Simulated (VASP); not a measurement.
# C in VASP: single point with LDA

Aim: the single point of C with LDA.

Program: VASP 6.6.1. These are calculated values, not measurements. Logs are shortened: lines on timing, memory, paths and dates and some standing lists are left out, and cuts for length are marked.

**1. The cell of the first run**

The cell holds a sheet with vacuum, 2 atoms: a = 2.444 Å, b = 2.444 Å, c = 23.800 Å, α = 90.00°, β = 90.00°, γ = 120.00°.

**2. Single point, LDA**

INCAR reads:

```
PREC = Accurate
ENCUT = 520
EDIFF = 1E-6
ISMEAR = 0
SIGMA = 0.03
LREAL = False
LASPH = True
NELM = 120
ALGO = Normal
ISIF = 2
LWAVE = False
LCHARG = True
LDIPOL = True
IDIPOL = 3
DIPOL = 0.5 0.5 0.294
GGA = CA
LELF = True
LVHAR = True
LVACPOTAV = True
NBANDS = 11
GGA_COMPAT = False
NELMDL = -8
```

KPOINTS reads:

```
regular mesh
0
Gamma
  18 18 1
```

POSCAR reads:

```
C
1.0
    2.4444568822      0.0000000000      0.0000000000
   -1.2222284411      2.1169617585      0.0000000000
    0.0000000000      0.0000000000     23.8000000000
C
2
Direct
    0.3333333333      0.6666666667      0.2941176471
    0.6666666667      0.3333333333      0.2941176471
```

Potentials or basis: VASP PAW LDA potentials, release 64 (C).

Command:

```console
> cat potpaw_LDA.64/C/POTCAR > POTCAR
> mpirun -np 1 vasp_std > vasp.out
```

OUTCAR:

```text
PREC = Accurate
   ENCUT = 520
   EDIFF = 1E-6
   ISMEAR = 0
   LREAL = False
   LASPH = True
   NELM = 120
   ISIF = 2
   GGA = CA
   NELMDL = -8

 ion  position               nearest neighbor table
   1  0.333  0.667  0.294-   2 1.41   2 1.41   2 1.41
   2  0.667  0.333  0.294-   1 1.41   1 1.41   1 1.41

  LATTYP: Found a hexagonal cell.
 ALAT       =     2.4444568822
 C/A-ratio  =     9.7363140963

  Lattice vectors:

 A1 = (   2.4444568822,   0.0000000000,   0.0000000000)
 A2 = (  -1.2222284411,   2.1169617585,   0.0000000000)
 A3 = (   0.0000000000,   0.0000000000,  23.8000000000)

Analysis of symmetry for initial positions (statically):
=====================================================================
 Subroutine PRICEL returns:
 Original cell was already a primitive cell.

 Routine SETGRP: Setting up the symmetry group for a
 hexagonal supercell.

 Subroutine GETGRP returns: Found 24 space group operations
 (whereof 12 operations were pure point group operations)
 out of a pool of 24 trial point group operations.

The static configuration has the point symmetry C_6v.
 The point group associated with its full space group is D_6h.

Analysis of symmetry for dynamics (positions and initial velocities):
=====================================================================
 Subroutine PRICEL returns:
 Original cell was already a primitive cell.

 Routine SETGRP: Setting up the symmetry group for a
 hexagonal supercell.

 Subroutine GETGRP returns: Found 24 space group operations
 (whereof 12 operations were pure point group operations)
 out of a pool of 24 trial point group operations.

The dynamic configuration has the point symmetry C_6v.
 The point group associated with its full space group is D_6h.

 Subroutine INISYM returns: Found 24 space group operations
 (whereof 12 operations are pure point group operations),
 and found     1 'primitive' translations

----------------------------------------------------------------------------------------

                                     Primitive cell

  volume of cell :     123.1608

  direct lattice vectors                    reciprocal lattice vectors
     2.444456882  0.000000000  0.000000000     0.409088828  0.236187545  0.000000000
    -1.222228441  2.116961759  0.000000000     0.000000000  0.472375089  0.000000000
     0.000000000  0.000000000 23.800000000     0.000000000  0.000000000  0.042016807

  length of vectors
     2.444456882  2.444456882 23.800000000     0.472375089  0.472375089  0.042016807

  position of ions in fractional coordinates (direct lattice)
     0.333333333  0.666666667  0.294117647
     0.666666667  0.333333333  0.294117647

[... 86 lines left out ...]
   PSTRESS=    0.0 pullay stress
   NELECT =       8.0000    total number of electrons
   NUPDOWN=      -1.0000    fix difference up-down
   EMIN   =  10.00;   EMAX   =-10.00  energy-range for DOS
   EFERMI =   0.00;   METHOD = LEGACY
   ISMEAR =     0;   SIGMA  =   0.03  broadening in eV -4-tet -1-fermi 0-gaus
   EFERMI_NEDOS =   21; number of points for ismear=-14 and -15
   IALGO  =     38    algorithm
   IMIX   =      4    mixing-type and parameters
     AMIX     =   0.40;   BMIX     =  1.00
     AMIX_MAG =   1.60;   BMIX_MAG =  1.00
  volume/ion in A,a.u.               =      61.58       415.56
  Fermi-wavevector in a.u.,A,eV,Ry     =   0.658083  1.243597  5.892320  0.433073
  Thomas-Fermi vector in A             =   1.729793
   LORBIT       =      0    0 simple, 1 ext, 2 COOP (PROOUT), +10 PAW based schemes
   GGA     = CA    functional components
   LHFCALC =     F    Hartree Fock is set to
   AEXX    =    0.0000 exact exchange contribution
   IVDW    =     0    specifies the selected vdW correction
   LEPSILON=     F    determine dielectric tensor
   LRPA    =     F    only Hartree local field effects (RPA)
 non-spin polarized calculation
 Gauss-broadening in eV      SIGMA  =   0.03
  energy-cutoff  :      520.00
  volume of cell :      123.16
 maximum number of plane-waves:      3366
   NGX =  9   NGY =  9   NGZ = 89

 dipolmoment           0.000000      0.000000     -0.000000 electrons x Angstroem

 number of electron       7.9999998 magnetization

 dipolmoment           0.000000      0.000000      0.000002 electrons x Angstroem

 Free energy of the ion-electron system (eV)
  ---------------------------------------------------
  ext. energy  EPLUGINS =         0.00000000
  ---------------------------------------------------
  free energy    TOTEN  =       -20.17430872 eV

  energy without entropy =      -20.17409976  energy(sigma->0) =      -20.17420424

 E-fermi :  -3.1727     XC(G=0):  -1.8796

 val. band max:       -3.1726935335   @ k =   0.3333   0.3333   0.0000
 cond. band min:      -3.1726935285   @ k =   0.3333   0.3333   0.0000
 fundamental gap:      0.0000000049
 Fermi energy:        -3.1726935308

 k-point     1 :       0.0000    0.0000    0.0000
  band No.  band energies     occupation
      1     -22.6815      2.00000
      2     -10.9908      2.00000
      3      -6.2006      2.00000
      4      -6.2006      2.00000
      5       0.1551      0.00000
      6       1.1015      0.00000
      7       1.3686      0.00000
      8       1.9442      0.00000
      9       2.2806      0.00000
     10       3.3769      0.00000
     11       3.8271      0.00000
[... 309 lines left out ...]
 k-point    24 :       0.3889    0.1111    0.0000
  band No.  band energies     occupation
      1     -17.9315      2.00000
      2     -15.3698      2.00000
      3     -10.4704      2.00000
      4      -5.7625      2.00000
      5      -1.0415      0.00000
      6       5.7814      0.00000
      7       6.8010      0.00000
      8       7.7335      0.00000
      9       8.2987      0.00000
     10       8.7402      0.00000
     11       9.1558      0.00000

 [... further k-points ...]
[... 5 lines left out ...]
  --------------------------------------------------------------------------------------
  -------------------------------------------------------------------------------------
  Total        0.1519604      0.1519604     -0.0140649      0.0000000      0.0000000     -0.0000000
  in kB        1.9768271      1.9768271     -0.1829677      0.0000000      0.0000000     -0.0000000
  external PRESSURE =       1.2568955 kB  Pullay stress =       0.0000000 kB

 VOLUME and BASIS-vectors are now :
 -----------------------------------------------------------------------------
  energy-cutoff  :      520.00
  volume of cell :      123.16
      direct lattice vectors                 reciprocal lattice vectors
     2.444456882  0.000000000  0.000000000     0.409088828  0.236187545  0.000000000
    -1.222228441  2.116961759  0.000000000     0.000000000  0.472375089  0.000000000
     0.000000000  0.000000000 23.800000000     0.000000000  0.000000000  0.042016807

 POSITION                                       TOTAL-FORCE (eV/Angst)
 -----------------------------------------------------------------------------------
     -0.00000      1.41131      7.00000         0.000000      0.000000      0.000000
      1.22223      0.70565      7.00000         0.000000     -0.000000     -0.000000
 -----------------------------------------------------------------------------------
    total drift:                                0.000000      0.000000      0.000022

  FREE ENERGIE OF THE ION-ELECTRON SYSTEM (eV)
  ---------------------------------------------------
  free  energy   TOTEN  =       -20.1743087220 eV

  energy  without entropy=      -20.1740997629  energy(sigma->0) =      -20.17420424

 vacuum level on the upper side and lower side of the slab         1.305         1.305
```

OSZICAR:

```text
N       E                     dE             d eps       ncg     rms          rms(c)
DAV:   1     0.524944015519E+02    0.52494E+02   -0.32440E+03   846   0.514E+02
DAV:   2    -0.163563554174E+02   -0.68851E+02   -0.59260E+02  1140   0.115E+02
DAV:   3    -0.216603592489E+02   -0.53040E+01   -0.52974E+01  1155   0.410E+01
[... 14 lines left out ...]
DAV:  18    -0.201742560940E+02   -0.11920E-03   -0.73732E-06   948   0.112E-02    0.411E-03
DAV:  19    -0.201742937824E+02   -0.37688E-04   -0.15134E-06   939   0.398E-03    0.524E-03
DAV:  20    -0.201743052254E+02   -0.11443E-04   -0.18379E-07   977   0.209E-03    0.861E-04
DAV:  21    -0.201743078325E+02   -0.26072E-05   -0.51091E-08   907   0.841E-04    0.879E-04
DAV:  22    -0.201743087220E+02   -0.88947E-06   -0.73669E-09   935   0.331E-04
   1 F= -.20174309E+02 E0= -.20174204E+02  d E =-.208959E-03
```

Run time: 1.8 min. Hardware: 1 thread of Intel Xeon 8481C, shared host; peak memory 0.2 GiB.

What came out:

```
Free energy            : -20.1743 eV
Band gap on the k mesh : zero (filled and empty bands touch)
```

Levels at points of the mesh, in eV from the Fermi level:
```
           k point  band 1  band 2  band 3  band 4  band 5  band 6  band 7  band 8
(0.00, 0.00, 0.00)  -19.51   -7.82   -3.03   -3.03    3.33    4.27    4.54    5.12
(0.50, 0.00, 0.00)  -14.12  -13.32   -6.48   -2.40    1.64    7.71   11.27   11.37
```
